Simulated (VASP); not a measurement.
# B4Cl (P-4m2) in VASP: notebook

B4Cl is run at these levels: PBE; tasks: relaxation of cell and atoms, single point.

Everything below comes from runs of VASP 6.6.1. Logs are shortened: lines on timing, memory, paths and dates and some standing lists are left out, and cuts for length are marked.

## Step 1: The cell of the first run

Symmetry: P-4m2, No. 115, tetragonal system. The conventional cell has a = 2.984 Å, b = 2.984 Å, c = 5.647 Å, α = 90.00°, β = 90.00°, γ = 90.00°. Within 2.3 Å of B (site symmetry 2mm) lie 4 B at 1.76 Å. Within 2.3 Å of B (site symmetry -4m2) lie 8 B at 1.76 to 2.11 Å. Within 2.3 Å of B (site symmetry -4m2) lie 8 B at 1.76 to 2.11 Å. Within 3.2 Å of Cl (site symmetry -4m2) lie 6 B at 2.41 to 2.82 Å and 4 Cl at 2.98 Å.

## Step 2: Relaxation of cell and atoms, PBE

The input, INCAR:

```
  ALGO = Normal
  EDIFF = 1E-6
  EDIFFG = -0.04
  ENCUT = 600
  GGA = PE
  IBRION = 2
  ISIF = 3
  ISMEAR = 0
  LASPH = True
  LCHARG = False
  LREAL = False
  LWAVE = False
  NELM = 100
  NSW = 90
  PREC = Accurate
  SIGMA = 0.1
```

The input, KPOINTS:

```
k-points
0
Gamma
  6 6 4
```

The input, POSCAR:

```
B4Cl
1.0
    2.9844529226      0.0000000000      0.0000000000
    0.0000000000      2.9844529226      0.0000000000
    0.0000000000      0.0000000000      5.6468096104
B Cl
4 1
Direct
    0.5000000000      0.0000000000      0.6649829490
    0.0000000000      0.5000000000      0.3350170510
    0.0000000000      0.0000000000      0.5000000000
    0.5000000000      0.5000000000      0.5000000000
    0.0000000000      0.0000000000      0.0000000000
```

Potentials or basis: VASP PAW PBE potentials, release 64 (B, Cl).

The run is started by

```sh
$ cat potpaw_PBE.64/B/POTCAR potpaw_PBE.64/Cl/POTCAR > POTCAR
$ mpirun -np 1 vasp_std > vasp.out
```

OUTCAR:

```text
EDIFF = 1E-6
   EDIFFG = -0.04
   ENCUT = 600
   GGA = PE
   IBRION = 2
   ISIF = 3
   ISMEAR = 0
   LASPH = True
   LREAL = False
   NELM = 100
   NSW = 90
   PREC = Accurate

 ion  position               nearest neighbor table
   1  0.500  0.000  0.665-   3 1.76   4 1.76   4 1.76   3 1.76   5 2.41   5 2.41
   2  0.000  0.500  0.335-   3 1.76   4 1.76   3 1.76   4 1.76   5 2.41   5 2.41
   3  0.000  0.000  0.500-   1 1.76   2 1.76   2 1.76   1 1.76   4 2.11   4 2.11   4 2.11   4 2.11

   4  0.500  0.500  0.500-   1 1.76   2 1.76   1 1.76   2 1.76   3 2.11   3 2.11   3 2.11   3 2.11

   5  0.000  0.000  0.000-   1 2.41   2 2.41   2 2.41   1 2.41

  LATTYP: Found a simple tetragonal cell.
 ALAT       =     2.9844529226
 C/A-ratio  =     1.8920752838

  Lattice vectors:

 A1 = (   2.9844529226,   0.0000000000,   0.0000000000)
 A2 = (   0.0000000000,   2.9844529226,   0.0000000000)
 A3 = (   0.0000000000,   0.0000000000,   5.6468096104)

Analysis of symmetry for initial positions (statically):
=====================================================================
 Subroutine PRICEL returns:
 Original cell was already a primitive cell.

 Routine SETGRP: Setting up the symmetry group for a
 simple tetragonal supercell.

 Subroutine GETGRP returns: Found  8 space group operations
 (whereof  8 operations were pure point group operations)
 out of a pool of 16 trial point group operations.

The static configuration has the point symmetry D_2d.

Analysis of symmetry for dynamics (positions and initial velocities):
=====================================================================
 Subroutine PRICEL returns:
 Original cell was already a primitive cell.

 Routine SETGRP: Setting up the symmetry group for a
 simple tetragonal supercell.

 Subroutine GETGRP returns: Found  8 space group operations
 (whereof  8 operations were pure point group operations)
 out of a pool of 16 trial point group operations.

The dynamic configuration has the point symmetry D_2d.

 Subroutine INISYM returns: Found  8 space group operations
 (whereof  8 operations are pure point group operations),
 and found     1 'primitive' translations

----------------------------------------------------------------------------------------

                                     Primitive cell

  volume of cell :      50.2959

  direct lattice vectors                    reciprocal lattice vectors
     2.984452923  0.000000000  0.000000000     0.335069785  0.000000000  0.000000000
     0.000000000  2.984452923  0.000000000     0.000000000  0.335069785  0.000000000
     0.000000000  0.000000000  5.646809610     0.000000000  0.000000000  0.177091149

  length of vectors
     2.984452923  2.984452923  5.646809610     0.335069785  0.335069785  0.177091149

  position of ions in fractional coordinates (direct lattice)
     0.500000000  0.000000000  0.664982949
     0.000000000  0.500000000  0.335017051
     0.000000000  0.000000000  0.500000000
     0.500000000  0.500000000  0.500000000
     0.000000000  0.000000000  0.000000000

  ion indices of the primitive-cell ions
   primitive index   ion index
                 1           1
                 2           2
                 3           3
                 4           4
                 5           5

----------------------------------------------------------------------------------------

 KPOINTS: k-points

Automatic generation of k-mesh.
 Grid dimensions read from file:
 generate k-points for:    6    6    4

 Generating k-lattice:

  Cartesian coordinates                     Fractional coordinates (reciprocal lattice)
     0.055844964  0.000000000  0.000000000     0.166666667  0.000000000  0.000000000
     0.000000000  0.055844964  0.000000000     0.000000000  0.166666667  0.000000000
     0.000000000  0.000000000  0.044272787     0.000000000  0.000000000  0.250000000

  Length of vectors
     0.055844964  0.055844964  0.044272787

  Shift w.r.t. Gamma in fractional coordinates (k-lattice)
     0.000000000  0.000000000  0.000000000

 Subroutine IBZKPT returns following result:
 ===========================================

 Found     30 irreducible k-points:

 Following reciprocal coordinates:
            Coordinates               Weight
  0.000000  0.000000  0.000000      1.000000
  0.166667  0.000000  0.000000      4.000000
  0.333333  0.000000  0.000000      4.000000
  0.500000  0.000000  0.000000      2.000000
  0.166667  0.166667  0.000000      4.000000
  0.333333  0.166667  0.000000      8.000000
[... 16 lines left out ...]
  0.333333  0.000000  0.500000      4.000000
  0.500000  0.000000  0.500000      2.000000
 [... further k-points ...]
   k-points           NKPTS =     30   k-points in BZ     NKDIM =     30   number of bands    NBANDS=     13
   number of dos      NEDOS =    301   number of ions     NIONS =      5
   total plane-waves  NPLWV =  27648
   dimension x,y,z NGX =    24 NGY =   24 NGZ =   48
   dimension x,y,z NGXF=    48 NGYF=   48 NGZF=   96
   ions per type =               4   1
   NGX,Y,Z   is equivalent  to a cutoff of  13.37, 13.37, 14.13 a.u.
   NGXF,Y,Z  is equivalent  to a cutoff of  26.74, 26.74, 28.26 a.u.
 SYSTEM =  unknown system
   PREC   = accura    normal or accurate (medium, high low for compatibility)
   ISTART =      0    job   : 0-new  1-cont  2-samecut
   ICHARG =      2    charge: 1-file 2-atom 10-const
   ISPIN  =      1    spin polarized calculation?
   LNONCOLLINEAR =      F non collinear calculations
   LSORBIT =      F    spin-orbit coupling
   LASPH  =      T    aspherical Exc in radial PAW
   ENCUT  =  600.0 eV  44.10 Ry    6.64 a.u.   5.96  5.96 11.28*2*pi/ulx,y,z
   NELM   =    100;   NELMIN=  2; NELMDL= -5     # of ELM steps
   EDIFF  = 0.1E-05   stopping-criterion for ELM
   LREAL  =      F    real-space projection
   EDIFFG = -.4E-01   stopping-criterion for IOM
   NSW    =     90    number of steps for IOM
   IBRION =      2    ionic relax: 0-MD 1-quasi-New 2-CG
   NFREE  =      1    steps in history (QN), initial steepest desc. (CG)
   ISIF   =      3    stress and relaxation
   ISYM   =      2    0-nonsym 1-usesym 2-fastsym
   POTIM  = 0.5000    time-step for ionic-motion
   TEBEG  =    0.0;   TEEND  =   0.0 temperature during run
   PSTRESS=    0.0 pullay stress
   NELECT =      19.0000    total number of electrons
   NUPDOWN=      -1.0000    fix difference up-down
   EMIN   =  10.00;   EMAX   =-10.00  energy-range for DOS
   EFERMI =   0.00;   METHOD = LEGACY
   ISMEAR =     0;   SIGMA  =   0.10  broadening in eV -4-tet -1-fermi 0-gaus
   EFERMI_NEDOS =   21; number of points for ismear=-14 and -15
   IALGO  =     38    algorithm
   IMIX   =      4    mixing-type and parameters
     AMIX     =   0.40;   BMIX     =  1.00
     AMIX_MAG =   1.60;   BMIX_MAG =  1.00
  volume/ion in A,a.u.               =      10.06        67.88
  Fermi-wavevector in a.u.,A,eV,Ry     =   1.183446  2.236389 19.055568  1.400545
  Thomas-Fermi vector in A             =   2.319680
   LORBIT       =      0    0 simple, 1 ext, 2 COOP (PROOUT), +10 PAW based schemes
   GGA     = PE    functional components
   LHFCALC =     F    Hartree Fock is set to
   AEXX    =    0.0000 exact exchange contribution
   IVDW    =     0    specifies the selected vdW correction
   LEPSILON=     F    determine dielectric tensor
   LRPA    =     F    only Hartree local field effects (RPA)
 conjugate gradient relaxation of ions
 non-spin polarized calculation
 Gauss-broadening in eV      SIGMA  =   0.10
  energy-cutoff  :      600.00
  volume of cell :       50.30
 maximum number of plane-waves:      1699
 NGX is ok and might be reduce to    24

--------------------------------------- Ionic step        1  -------------------------------------------

 number of electron      18.9999998 magnetization

 Free energy of the ion-electron system (eV)
  ---------------------------------------------------
  ext. energy  EPLUGINS =         0.00000000
  ---------------------------------------------------
  free energy    TOTEN  =       -25.67190952 eV

  energy without entropy =      -25.66487288  energy(sigma->0) =      -25.66839120

------------------------ aborting loop because EDIFF is reached ----------------------------------------

  FORCE on cell =-STRESS in cart. coord.  units (eV):
  Direction    XX          YY          ZZ          XY          YZ          ZX
  --------------------------------------------------------------------------------------
  -------------------------------------------------------------------------------------
  Total       -1.1899170     -1.1899170      2.6076173      0.0000000     -0.0000000      0.0000000
  in kB      -37.9048386    -37.9048386     83.0657170      0.0000000     -0.0000000      0.0000000
  external PRESSURE =       2.4186799 kB  Pullay stress =       0.0000000 kB
[... 141 lines left out ...]
  energy  without entropy=      -25.7154050938  energy(sigma->0) =      -25.71739896

--------------------------------------- Ionic step        5  -------------------------------------------

 number of electron      19.0000000 magnetization

 Free energy of the ion-electron system (eV)
  ---------------------------------------------------
  ext. energy  EPLUGINS =         0.00000000
  ---------------------------------------------------
  free energy    TOTEN  =       -25.72006583 eV

  energy without entropy =      -25.71603081  energy(sigma->0) =      -25.71804832

 E-fermi :   5.7559     XC(G=0): -10.8000

 val. band max:        5.7508644395   @ k =   0.1667   0.0000   0.0000
 cond. band min:       5.8456092123   @ k =   0.5000   0.0000   0.5000
 fundamental gap:      0.0947447728
 Fermi energy:         5.7558852750

 k-point     1 :       0.0000    0.0000    0.0000
  band No.  band energies     occupation
      1     -11.6788      2.00000
      2      -9.0350      2.00000
      3      -4.1916      2.00000
      4       0.8822      2.00000
      5       0.8822      2.00000
      6       2.1940      2.00000
      7       3.8257      2.00000
      8       3.8257      2.00000
      9       5.3322      2.00000
     10       7.9367      0.00000
     11       7.9367      0.00000
     12       8.4441      0.00000
     13       8.4789      0.00000
[... 353 lines left out ...]
 k-point    24 :       0.5000    0.0000    0.5000
  band No.  band energies     occupation
      1     -10.4643      2.00000
      2      -6.3880      2.00000
      3      -6.2543      2.00000
      4      -1.9589      2.00000
      5       0.5591      2.00000
      6       1.0997      2.00000
      7       2.0431      2.00000
      8       3.7875      2.00000
      9       4.3843      2.00000
     10       4.8066      2.00000
     11       5.8456      0.20448
     12       9.1890      0.00000
     13      11.1788      0.00000

 [... further k-points ...]

------------------------ aborting loop because EDIFF is reached ----------------------------------------

  FORCE on cell =-STRESS in cart. coord.  units (eV):
  Direction    XX          YY          ZZ          XY          YZ          ZX
  --------------------------------------------------------------------------------------
  -------------------------------------------------------------------------------------
  Total        0.0515234      0.0515234      0.0667428      0.0000000      0.0000000      0.0000000
  in kB        1.6474184      1.6474184      2.1340475      0.0000000      0.0000000      0.0000000
  external PRESSURE =       1.8096281 kB  Pullay stress =       0.0000000 kB
[... 20 lines left out ...]
  FREE ENERGIE OF THE ION-ELECTRON SYSTEM (eV)
  ---------------------------------------------------
  free  energy   TOTEN  =       -25.7200658270 eV

  energy  without entropy=      -25.7160308075  energy(sigma->0) =      -25.71804832

 reached required accuracy - stopping structural energy minimisation
```

Wall time 46 s (1 thread of Intel Xeon 8481C, shared host); peak memory 0.17 GiB.

Results:

| Property | Result |
| --- | --- |
| Free energy | -25.7201 eV |
| Relaxed volume | 10.02 Å³/atom |
| Relaxed cell | a = 2.946 Å, b = 2.946 Å, c = 5.774 Å, α = 90.00°, β = 90.00°, γ = 90.00° |
| Space group after relaxing (to 0.1 Å) | P-4m2 (No. 115) |
| Energy gained by relaxing | 9.6 meV/atom |
| Ionic steps | 5 |
| Pressure after relaxing | 0.2 GPa |
| Largest force after relaxing | 0.026 eV/Å |
| Band gap on the k mesh | zero (an odd number of electrons rules out a gap without spin polarisation) |

Forces on the atoms (eV/Å):
```
B    0.000  0.000 -0.026
B    0.000  0.000  0.026
B    0.000  0.000  0.000
B    0.000  0.000  0.000
Cl   0.000  0.000  0.000
```

Step by step:
```csv
step,energy change (eV),largest force (eV/Å),pressure (GPa),volume (Å³)
1,0.0000,0.3230,0.24,50.30
2,-0.0455,0.2456,-1.09,50.38
3,-0.0462,0.1827,-0.96,50.38
4,-0.0475,0.0660,0.86,49.95
5,-0.0482,0.0264,0.18,50.11
```

Final structure:
```
CELL_PARAMETERS angstrom
2.94581 0.00000 0.00000
0.00000 2.94581 0.00000
0.00000 0.00000 5.77433
ATOMIC_POSITIONS crystal
B 0.50000 0.00000 0.66662
B 0.00000 0.50000 0.33338
B 0.00000 0.00000 0.50000
B 0.50000 0.50000 0.50000
Cl 0.00000 0.00000 0.00000
```

Caveat: an odd number of electrons without spin polarisation forces a metal; a magnetic or distorted state may lie lower.

[end of part 1 of 2]

The gap in the log of VASP goes by the Fermi energy; the results here count the filled bands.